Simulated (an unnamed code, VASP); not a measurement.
**One calculation of TiH4, two programs**

File INCAR:

```
  ALGO = Normal
  EDIFF = 1E-7
  ENCUT = 520
  GGA = PE
  ISIF = 2
  ISMEAR = 0
  LASPH = T
  LCHARG = F
  LREAL = F
  LWAVE = F
  NBANDS = 27
  NELM = 60
  PREC = Accurate
  SIGMA = 0.2
```

The input KPOINTS:

```
k-points
0
Gamma
  12 12 4
```

Contents of POSCAR:

```
TiH4
1.0
    2.9207689255      0.0000000000      0.0000000000
   -1.4603844628      2.5294600881      0.0000000000
    0.0000000000      0.0000000000      8.3433660313
Ti H
2 8
Direct
    1.0000000000      0.0000000000      0.0000000000
    1.0000000000      0.0000000000      0.5000000000
    0.3333333333      0.6666666667      0.1222421815
    0.3333333333      0.6666666667      0.6222421815
    0.3333333333      0.6666666667      0.3777578185
    0.3333333333      0.6666666667      0.8777578185
    0.6666666667      0.3333333333      0.1222421815
    0.6666666667      0.3333333333      0.6222421815
    0.6666666667      0.3333333333      0.3777578185
    0.6666666667      0.3333333333      0.8777578185
```

Input for the unnamed code:

```yaml
crystal:
  lattice:
    - [2.9207689255, 0.0, 0.0]
    - [-1.4603844628, 2.5294600881, 0.0]
    - [0.0, 0.0, 8.3433660313]
  atoms:
    - { symbol: Ti, position: [1.0, 0.0, 0.0] }
    - { symbol: Ti, position: [1.0, 0.0, 0.5] }
    - { symbol: H, position: [0.3333333333, 0.6666666667, 0.1222421815] }
    - { symbol: H, position: [0.3333333333, 0.6666666667, 0.6222421815] }
    - { symbol: H, position: [0.3333333333, 0.6666666667, 0.3777578185] }
    - { symbol: H, position: [0.3333333333, 0.6666666667, 0.8777578185] }
    - { symbol: H, position: [0.6666666667, 0.3333333333, 0.1222421815] }
    - { symbol: H, position: [0.6666666667, 0.3333333333, 0.6222421815] }
    - { symbol: H, position: [0.6666666667, 0.3333333333, 0.3777578185] }
    - { symbol: H, position: [0.6666666667, 0.3333333333, 0.8777578185] }
basis:
  ecutwfc: 420
kpoints:
  mp_grid: { grid: [12, 12, 4] }
hamiltonian:
  xc: pbe
scf:
  occupations: { method: gaussian, width: 0.2 }
  lower_state_search: "off"
output:
  forces: true
  stress: true
  eigenvalues: true
```

Alike in both runs: task single point; functional PBE; k mesh 12 × 12 × 4; occupations gaussian, width 0.2 eV; no spin polarisation.

|  | VASP | unnamed code |
| --- | --- | --- |
| version | VASP 6.6.1 | unnamed code |
| potentials or method | VASP PAW PBE potentials, release 64 (Ti_sv, H) | scalar-relativistic, plane waves, PAW |
| plane-wave cutoff (eV) | 520 | 420 |
| valence electrons in the cell | 32 | 32 |

|  | VASP | unnamed code | unnamed code less VASP |
| --- | --- | --- | --- |
| gap on the k mesh at the Fermi level (eV) | none | none | - |
| pressure (GPa) | -0.1 | 0.1 | +0.15 |
| traceless stress, the component that is largest in VASP (GPa) | -0.23 | -0.23 | +0.006 |

A gap of «none» marks a metal or a gap that the smearing closes.

Cost of the runs:

- unnamed code: 4.1 s of wall time on 1 thread of an Arm Neoverse V1, started by `dft run input.yaml --threads 1 --pin off --max-ram 2048MiB --backend cpu --events-out ev --progress --plain --runs-dir out`.

Each time is that of a single run on a shared host, so it is rough. A run may also have computed things that aren't shown. The unnamed code was a development build. These times show the scale of the cost.
